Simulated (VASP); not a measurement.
Wanted: the native input for a VASP 6.6.1 run.

```yaml
Task: relaxation of cell and atoms
Functional: PBE
Potentials_or_basis: VASP PAW PBE potentials, release 64 (Pt)
Cutoff: 500 eV
k_mesh: 18 × 18 × 18
Occupations: gaussian, width 0.1 eV
Spin: no spin polarisation
Dipole_correction: no
Further_INCAR_settings: ALGO = Normal; EDIFF = 1e-07; IBRION = 2; EDIFFG = -0.002; NSW = 100; ISIF = 3
```

The structure of Pt lies in POSCAR:

```
Pt
1.0
    0.0000000000      1.9834730198      1.9834730198
    1.9834730198      0.0000000000      1.9834730198
    1.9834730198      1.9834730198      0.0000000000
Pt
1
Direct
    0.0000000000      0.0000000000      0.0000000000
```

These files were run (other wordings do the same):

INCAR

```
SYSTEM = Pt
PREC     = Accurate       ! precision mode
ENCUT    = 500            ! plane-wave cutoff, eV
EDIFF    = 1E-7           ! SCF threshold, eV
ISMEAR   = 0              ! smearing method
SIGMA    = 0.1            ! smearing width, eV
LREAL    = .False.        ! projectors in reciprocal space
LASPH    = .True.         ! aspherical terms in the spheres
NELM     = 120            ! most SCF steps
ALGO     = Normal         ! electronic algorithm
ISIF     = 3              ! what is computed and relaxed
LWAVE    = .False.        ! write WAVECAR
LCHARG   = .False.        ! write CHGCAR
GGA      = PE             ! functional
IBRION   = 2              ! ionic algorithm
NSW      = 100            ! ionic steps
EDIFFG   = -0.002         ! ionic threshold
GGA_COMPAT= .False.      
NELMIN   = 4
```

KPOINTS

```
regular mesh
0
Gamma
  18 18 18
  0 0 0
```

Potentials or basis: VASP PAW PBE potentials, release 64 (Pt).

Run with:

```console
$ cat potpaw_PBE.64/Pt/POTCAR > POTCAR
$ mpirun -np 1 vasp_std > vasp.out
```

It gave:

```
Relaxed volume                        : 15.61 Å³/atom
Relaxed cell                          : a = 2.805 Å, b = 2.805 Å, c = 2.805 Å, α = 60.00°, β = 60.00°, γ = 60.00°
Space group after relaxing (to 0.1 Å) : Fm-3m (No. 225)
Energy gained by relaxing             : 0.0 meV/atom
Ionic steps                           : 3
Pressure after relaxing               : 0.0 GPa
Band gap on the k mesh                : zero (bands 5 and 6 overlap by 2.10 eV)
```

Caveat: spin-orbit coupling is left out, which moves the levels of the heavy elements.

Wall time 24 s on 1 thread of Intel Xeon 8481C (shared host), peak memory 0.15 GiB.
